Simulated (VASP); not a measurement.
Input of a VASP 6.6.1 run:

Contents of INCAR:

```
SYSTEM = GaWSe2N
PREC = Accurate
ENCUT = 520
EDIFF = 1E-6
ISMEAR = 0
SIGMA = 0.04
LREAL = .FALSE.
LASPH = .TRUE.
NELM = 120
ALGO = Normal
ISIF = 2
LWAVE = .FALSE.
LCHARG = .FALSE.
LDIPOL = .TRUE.
IDIPOL = 3
DIPOL = 0.5 0.5 0.516
GGA = PS
NBANDS = 30
GGA_COMPAT = .FALSE.
NELMDL = -8
```

KPOINTS

```
regular mesh
0
G
  12 12 1
  0 0 0
```

The input POSCAR:

```
GaWSe2N
1.0
    3.2387060409      0.0000000000      0.0000000000
   -1.6193530205      2.8048017068      0.0000000000
    0.0000000000      0.0000000000     21.5600000000
Se W Ga N
2 1 1 1
Direct
    0.6666666667      0.3333333333      0.3459982585
    0.6666666667      0.3333333333      0.5025166269
    0.3333333333      0.6666666667      0.4242565446
    0.3333333333      0.6666666667      0.6542372117
    0.0000000000      0.0000000000      0.6546240113
```

Potentials or basis: VASP PAW PBE potentials, release 64 (Se, W_sv, Ga_d, N).

The run is started by

```bash
$ cat potpaw_PBE.64/Se/POTCAR potpaw_PBE.64/W_sv/POTCAR potpaw_PBE.64/Ga_d/POTCAR potpaw_PBE.64/N/POTCAR > POTCAR
$ mpirun -np 1 vasp_std > vasp.out
```

**Question.** Estimate the largest force.

**Answer.** 0.034 eV/Å.

**Question.** Predict the band gap on the k mesh.

**Answer.** 1.61 eV, indirect (least direct gap 1.80 eV).

Forces in eV/Å, atoms in the order of the input:
```
Se   0.000  0.000 -0.030
Se   0.000  0.000  0.027
W    0.000  0.000 -0.002
Ga   0.000  0.000 -0.029
N    0.000  0.000  0.034
```

Caveat: the PAW data sets were made with another functional, which shifts forces and pressure a little; spin-orbit coupling is left out, which moves the levels of the heavy elements.

Run time: the PBEsol single point behind this (5 atoms in its input) took 4.8 min (wall time) on one MPI rank of AMD EPYC 7R43 (Zen 3). The host was shared with other jobs, which can slow a run.
